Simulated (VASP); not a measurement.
# VRu (Pm-3m) in VASP: notebook

The runs below take VRu through single point, with LDA.

Everything below comes from runs of VASP 6.6.1. Logs are shortened: lines on timing, memory, paths and dates and some standing lists are left out, and cuts for length are marked.

### 1 The cell of the first run

The structure is cubic, space group Pm-3m (No. 221). Conventional cell: a = 2.990 Å, b = 2.990 Å, c = 2.990 Å, α = 90.00°, β = 90.00°, γ = 90.00°. V (site symmetry m-3m) has 8 Ru at 2.59 Å and 6 V at 2.99 Å within 3.4 Å. Ru (site symmetry m-3m) has 8 V at 2.59 Å and 6 Ru at 2.99 Å within 3.4 Å.

### 2 Single point, LDA, collinear spin, antiferromagnetic start

INCAR reads:

```
SYSTEM = VRu
PREC = Accurate ; ENCUT = 500
EDIFF = 1E-6 ; ISMEAR = -1
SIGMA = 0.05 ; LREAL = .False.
LASPH = .True. ; NELM = 200
ALGO = Normal ; ISIF = 2
LWAVE = .False. ; LCHARG = .False.
ISPIN = 2 ; MAGMOM = 2 -2
LORBIT = 11 ; LMAXMIX = 4
GGA = CA ; NBANDS = 24
GGA_COMPAT = .False.
```

KPOINTS reads:

```
regular mesh
0
Gamma
  9 9 9
  0 0 0
```

POSCAR reads:

```
VRu
1.0
    2.9900000000      0.0000000000      0.0000000000
    0.0000000000      2.9900000000      0.0000000000
    0.0000000000      0.0000000000      2.9900000000
V Ru
1 1
Direct
    0.5000000000      0.5000000000      0.5000000000
    0.0000000000      0.0000000000      0.0000000000
```

Potentials or basis: VASP PAW LDA potentials, release 64 (V_sv, Ru_pv).

Command:

```
$ cat potpaw_LDA.64/V_sv/POTCAR potpaw_LDA.64/Ru_pv/POTCAR > POTCAR
$ mpirun -np 1 vasp_std > vasp.out
```

OUTCAR:

```text
SYSTEM = VRu
   PREC = Accurate
   ENCUT = 500
   EDIFF = 1E-6
   ISMEAR = -1
   LREAL = .False.
   LASPH = .True.
   NELM = 200
   ISIF = 2
   ISPIN = 2
   LORBIT = 11
   GGA = CA

 ion  position               nearest neighbor table
   1  0.500  0.500  0.500-   2 2.59   2 2.59   2 2.59   2 2.59   2 2.59   2 2.59   2 2.59   2 2.59

   2  0.000  0.000  0.000-   1 2.59   1 2.59   1 2.59   1 2.59   1 2.59   1 2.59   1 2.59   1 2.59

  LATTYP: Found a simple cubic cell.
 ALAT       =     2.9900000000

  Lattice vectors:

 A1 = (   2.9900000000,   0.0000000000,   0.0000000000)
 A2 = (   0.0000000000,   2.9900000000,   0.0000000000)
 A3 = (   0.0000000000,   0.0000000000,   2.9900000000)

Analysis of symmetry for initial positions (statically):
=====================================================================
 Subroutine PRICEL returns:
 Original cell was already a primitive cell.

 Routine SETGRP: Setting up the symmetry group for a
 simple cubic supercell.

 Subroutine GETGRP returns: Found 48 space group operations
 (whereof 48 operations were pure point group operations)
 out of a pool of 48 trial point group operations.

The static configuration has the point symmetry O_h .

Analysis of symmetry for dynamics (positions and initial velocities):
=====================================================================
 Subroutine PRICEL returns:
 Original cell was already a primitive cell.

 Routine SETGRP: Setting up the symmetry group for a
 simple cubic supercell.

 Subroutine GETGRP returns: Found 48 space group operations
 (whereof 48 operations were pure point group operations)
 out of a pool of 48 trial point group operations.

The dynamic configuration has the point symmetry O_h .

Analysis of structural, dynamic, and magnetic symmetry:
=====================================================================
 Subroutine PRICEL returns:
 Original cell was already a primitive cell.

 Routine SETGRP: Setting up the symmetry group for a
 simple cubic supercell.

 Subroutine GETGRP returns: Found 48 space group operations
 (whereof 48 operations were pure point group operations)
 out of a pool of 48 trial point group operations.

The overall configuration has the point symmetry O_h .

 Subroutine INISYM returns: Found 48 space group operations
 (whereof 48 operations are pure point group operations),
 and found     1 'primitive' translations

----------------------------------------------------------------------------------------

                                     Primitive cell

  volume of cell :      26.7309

[... 107 lines left out ...]
     AMIX     =   0.40;   BMIX     =  1.00
     AMIX_MAG =   1.60;   BMIX_MAG =  1.00
  volume/ion in A,a.u.               =      13.37        90.19
  Fermi-wavevector in a.u.,A,eV,Ry     =   1.642574  3.104014 36.709182  2.698049
  Thomas-Fermi vector in A             =   2.732853
   LORBIT       =     11    0 simple, 1 ext, 2 COOP (PROOUT), +10 PAW based schemes
   GGA     = CA    functional components
   LHFCALC =     F    Hartree Fock is set to
   AEXX    =    0.0000 exact exchange contribution
   IVDW    =     0    specifies the selected vdW correction
   LEPSILON=     F    determine dielectric tensor
   LRPA    =     F    only Hartree local field effects (RPA)
 spin polarized calculation
  energy-cutoff  :      500.00
  volume of cell :       26.73
 maximum number of plane-waves:       697
 NGX is ok and might be reduce to    24

 number of electron      27.0000000 magnetization      -0.0000000

 number of electron      26.9999991 magnetization       0.0055699

 Free energy of the ion-electron system (eV)
  ---------------------------------------------------
  ext. energy  EPLUGINS =         0.00000000
  ---------------------------------------------------
  free energy    TOTEN  =       -21.02890117 eV

  energy without entropy =      -20.99915457  energy(sigma->0) =      -21.01402787

 E-fermi :  11.9563     XC(G=0): -13.8901

 val. band max:       11.9222453948   @ k =   0.4444   0.2222   0.0000
 cond. band min:      11.9623887243   @ k =   0.3333   0.1111   0.0000
 fundamental gap:      0.0401433295
 Fermi energy:        11.9563466089

 spin component 1

 k-point     1 :       0.0000    0.0000    0.0000
  band No.  band energies     occupation
      1     -52.1342      1.00000
      2     -31.0640      1.00000
      3     -31.0640      1.00000
      4     -31.0640      1.00000
      5     -26.2869      1.00000
      6     -26.2869      1.00000
[... 637 lines left out ...]
     23      26.1632      0.00000
     24      26.8242      0.00000

 [... further k-points ...]

 spin component 2

 k-point     1 :       0.0000    0.0000    0.0000
  band No.  band energies     occupation
      1     -52.1295      1.00000
      2     -31.0639      1.00000
      3     -31.0639      1.00000
      4     -31.0639      1.00000
      5     -26.2824      1.00000
      6     -26.2824      1.00000
[... 637 lines left out ...]
     23      26.1644      0.00000
     24      26.8251      0.00000

 [... further k-points ...]
[... 5 lines left out ...]
  --------------------------------------------------------------------------------------
  -------------------------------------------------------------------------------------
  Total       -1.7429592     -1.7429592     -1.7429592      0.0000000     -0.0000000     -0.0000000
  in kB     -104.4682305   -104.4682305   -104.4682305      0.0000000     -0.0000000     -0.0000000
  external PRESSURE =    -104.4682305 kB  Pullay stress =       0.0000000 kB

 VOLUME and BASIS-vectors are now :
 -----------------------------------------------------------------------------
  energy-cutoff  :      500.00
  volume of cell :       26.73
      direct lattice vectors                 reciprocal lattice vectors
     2.990000000  0.000000000  0.000000000     0.334448161  0.000000000  0.000000000
     0.000000000  2.990000000  0.000000000     0.000000000  0.334448161  0.000000000
     0.000000000  0.000000000  2.990000000     0.000000000  0.000000000  0.334448161

 POSITION                                       TOTAL-FORCE (eV/Angst)
 -----------------------------------------------------------------------------------
      1.49500      1.49500      1.49500         0.000000      0.000000      0.000000
      0.00000      0.00000      0.00000         0.000000      0.000000      0.000000
 -----------------------------------------------------------------------------------
    total drift:                                0.000000      0.000000     -0.000000

  FREE ENERGIE OF THE ION-ELECTRON SYSTEM (eV)
  ---------------------------------------------------
  free  energy   TOTEN  =       -21.0289011725 eV

  energy  without entropy=      -20.9991545726  energy(sigma->0) =      -21.01402787

 total charge

# of ion       s       p       d       tot
------------------------------------------
    1        2.335   6.262   3.029  11.626
    2        0.417   6.300   6.012  12.729
--------------------------------------------------
tot          2.752  12.562   9.042  24.355

 magnetization (x)

# of ion       s       p       d       tot
------------------------------------------
    1        0.000   0.000   0.005   0.005
    2        0.000   0.000   0.000   0.000
--------------------------------------------------
tot          0.000   0.000   0.005   0.005
```

OSZICAR:

```text
N       E                     dE             d eps       ncg     rms          rms(c)
DAV:   1     0.292265066270E+03    0.29227E+03   -0.14913E+04  3376   0.120E+03
DAV:   2    -0.159965169513E+02   -0.30826E+03   -0.29728E+03  3480   0.405E+02
DAV:   3    -0.229408794912E+02   -0.69444E+01   -0.69138E+01  4232   0.707E+01
[... 11 lines left out ...]
DAV:  15    -0.210288638342E+02   -0.70219E-05   -0.56688E-06  2600   0.124E-02    0.191E-02
DAV:  16    -0.210288774968E+02   -0.13663E-04   -0.33132E-05  3912   0.294E-02    0.163E-02
DAV:  17    -0.210288908474E+02   -0.13351E-04   -0.63234E-05  3992   0.402E-02    0.105E-02
DAV:  18    -0.210289007521E+02   -0.99047E-05   -0.16780E-04  3912   0.654E-02    0.328E-03
DAV:  19    -0.210289011725E+02   -0.42038E-06   -0.36172E-06  3272   0.140E-02
   1 F= -.21028901E+02 E0= -.21014028E+02  d E =-.297466E-01  mag=     0.0014
```

stdout:

```text
POSCAR found type information on POSCAR V Ru
 POSCAR found :  2 types and       2 ions
 scaLAPACK will be used
 LDA part: xc-table for (Slater(with rela. corr.)+CA(PZ))
 , standard interpolation
 POSCAR, INCAR and KPOINTS ok, starting setup
 FFT: planning ... GRIDC
 FFT: planning ... GRID_SOFT
 FFT: planning ... GRID
 WAVECAR not read
 entering main loop
```

It took 33 s on 1 thread of Intel Xeon (Emerald Rapids), shared host; peak memory 0.16 GiB.

Results:

* Free energy: -21.0289 eV
* Pressure: -10.4 GPa
* Net moment: 0.01 μB per cell
* Valence electrons inside the program's atomic spheres: V 11.63; Ru 12.73

Levels at points of the mesh, in eV from the Fermi level:
Spin up:
```tsv
k point	band 9	band 10	band 11	band 12	band 13	band 14	band 15	band 16	band 17	band 18
(0.00, 0.00, 0.00)	-5.76	-5.76	-2.13	-2.13	-2.13	0.62	0.62	2.25	2.25	2.25
```
Spin down:
```csv
k point,band 11,band 12,band 13,band 14,band 15,band 16
"(0.00, 0.00, 0.00)",-2.13,-2.13,-2.13,0.62,0.62,2.25
```

Caveat: the cell stands under tension; an empty level that is flat over the whole mesh can mark a ghost state of the potentials, or a narrow d or f band; the moments typed at the start vanished in this run.

### 3 Single point, LDA, collinear spin, zero start

INCAR reads:

```
SYSTEM = VRu
ALGO = Normal ; EDIFF = 1E-6
ENCUT = 500 ; GGA = CA
GGA_COMPAT = .False. ; ISIF = 2
ISMEAR = -1 ; ISPIN = 2
LASPH = .True. ; LCHARG = .False.
LMAXMIX = 4 ; LORBIT = 11
LREAL = .False. ; LWAVE = .False.
MAGMOM = 0 0 ; NBANDS = 24
NELM = 200 ; PREC = Accurate
SIGMA = 0.05
```

KPOINTS reads:

```
k-points
0
Gamma
  9 9 9
  0 0 0
```

POSCAR is that of step 2.

Potentials or basis: VASP PAW LDA potentials, release 64 (V_sv, Ru_pv).

Command:

```
$ cat potpaw_LDA.64/V_sv/POTCAR potpaw_LDA.64/Ru_pv/POTCAR > POTCAR
$ mpirun -np 1 vasp_std > vasp.out
```

OUTCAR:

```text
SYSTEM = VRu
   EDIFF = 1E-6
   ENCUT = 500
   GGA = CA
   ISIF = 2
   ISMEAR = -1
   ISPIN = 2
   LASPH = .True.
   LORBIT = 11
   LREAL = .False.
   NELM = 200
   PREC = Accurate

 ion  position               nearest neighbor table
   1  0.500  0.500  0.500-   2 2.59   2 2.59   2 2.59   2 2.59   2 2.59   2 2.59   2 2.59   2 2.59

   2  0.000  0.000  0.000-   1 2.59   1 2.59   1 2.59   1 2.59   1 2.59   1 2.59   1 2.59   1 2.59

  LATTYP: Found a simple cubic cell.
 ALAT       =     2.9900000000

  Lattice vectors:

 A1 = (   2.9900000000,   0.0000000000,   0.0000000000)
 A2 = (   0.0000000000,   2.9900000000,   0.0000000000)
 A3 = (   0.0000000000,   0.0000000000,   2.9900000000)

Analysis of symmetry for initial positions (statically):
=====================================================================
 Subroutine PRICEL returns:
 Original cell was already a primitive cell.

 Routine SETGRP: Setting up the symmetry group for a
 simple cubic supercell.

 Subroutine GETGRP returns: Found 48 space group operations
 (whereof 48 operations were pure point group operations)
 out of a pool of 48 trial point group operations.

The static configuration has the point symmetry O_h .

Analysis of symmetry for dynamics (positions and initial velocities):
=====================================================================
 Subroutine PRICEL returns:
 Original cell was already a primitive cell.

 Routine SETGRP: Setting up the symmetry group for a
 simple cubic supercell.

 Subroutine GETGRP returns: Found 48 space group operations
 (whereof 48 operations were pure point group operations)
 out of a pool of 48 trial point group operations.

The dynamic configuration has the point symmetry O_h .

Analysis of structural, dynamic, and magnetic symmetry:
=====================================================================
 Subroutine PRICEL returns:
 Original cell was already a primitive cell.

 Routine SETGRP: Setting up the symmetry group for a
 simple cubic supercell.

 Subroutine GETGRP returns: Found 48 space group operations
 (whereof 48 operations were pure point group operations)
[... 144 lines left out ...]
 Free energy of the ion-electron system (eV)
  ---------------------------------------------------
  ext. energy  EPLUGINS =         0.00000000
  ---------------------------------------------------
  free energy    TOTEN  =       -21.02890163 eV

  energy without entropy =      -20.99915304  energy(sigma->0) =      -21.01402734

 E-fermi :  11.9558     XC(G=0): -13.8901

 val. band max:       11.9203291721   @ k =   0.4444   0.2222   0.0000
 cond. band min:      11.9635801198   @ k =   0.3333   0.1111   0.0000
 fundamental gap:      0.0432509477
 Fermi energy:        11.9558429935

 spin component 1

 k-point     1 :       0.0000    0.0000    0.0000
  band No.  band energies     occupation
      1     -52.1327      1.00000
      2     -31.0643      1.00000
      3     -31.0643      1.00000
      4     -31.0643      1.00000
      5     -26.2855      1.00000
      6     -26.2855      1.00000
[... 637 lines left out ...]
     23      26.1638      0.00000
     24      26.8246      0.00000

 [... further k-points ...]

 spin component 2

 k-point     1 :       0.0000    0.0000    0.0000
  band No.  band energies     occupation
      1     -52.1327      1.00000
      2     -31.0643      1.00000
      3     -31.0643      1.00000
      4     -31.0643      1.00000
      5     -26.2855      1.00000
      6     -26.2855      1.00000
[... 637 lines left out ...]
     23      26.1638      0.00000
     24      26.8246      0.00000

 [... further k-points ...]
[... 5 lines left out ...]
  --------------------------------------------------------------------------------------
  -------------------------------------------------------------------------------------
  Total       -1.7282811     -1.7282811     -1.7282811     -0.0000000      0.0000000     -0.0000000
  in kB     -103.5884644   -103.5884644   -103.5884644     -0.0000000      0.0000000     -0.0000000
  external PRESSURE =    -103.5884644 kB  Pullay stress =       0.0000000 kB

 VOLUME and BASIS-vectors are now :
 -----------------------------------------------------------------------------
  energy-cutoff  :      500.00
  volume of cell :       26.73
      direct lattice vectors                 reciprocal lattice vectors
     2.990000000  0.000000000  0.000000000     0.334448161  0.000000000  0.000000000
     0.000000000  2.990000000  0.000000000     0.000000000  0.334448161  0.000000000
     0.000000000  0.000000000  2.990000000     0.000000000  0.000000000  0.334448161

 POSITION                                       TOTAL-FORCE (eV/Angst)
 -----------------------------------------------------------------------------------
      1.49500      1.49500      1.49500         0.000000      0.000000      0.000000
      0.00000      0.00000      0.00000         0.000000      0.000000      0.000000
 -----------------------------------------------------------------------------------
    total drift:                                0.000000      0.000000     -0.000000

  FREE ENERGIE OF THE ION-ELECTRON SYSTEM (eV)
  ---------------------------------------------------
  free  energy   TOTEN  =       -21.0289016271 eV

  energy  without entropy=      -20.9991530436  energy(sigma->0) =      -21.01402734

 total charge

# of ion       s       p       d       tot
------------------------------------------
    1        2.335   6.262   3.030  11.627
    2        0.417   6.300   6.012  12.729
--------------------------------------------------
tot          2.752  12.562   9.042  24.356

 magnetization (x)

# of ion       s       p       d       tot
------------------------------------------
    1       -0.000  -0.000  -0.000  -0.000
    2       -0.000  -0.000   0.000  -0.000
--------------------------------------------------
tot         -0.000  -0.000  -0.000  -0.000
```

Wall time 31 s (1 thread of Intel Xeon 8481C, shared host); peak memory 0.16 GiB.

Results:

| Property | Result |
| --- | --- |
| Free energy | -21.0289 eV |
| Pressure | -10.4 GPa |
| Net moment | 0.00 μB per cell |
| Valence electrons inside the program's atomic spheres | V 11.63; Ru 12.73 |

Caveat: the cell stands under tension; an empty level that is flat over the whole mesh can mark a ghost state of the potentials, or a narrow d or f band; no moment was typed at the start, so none could form.
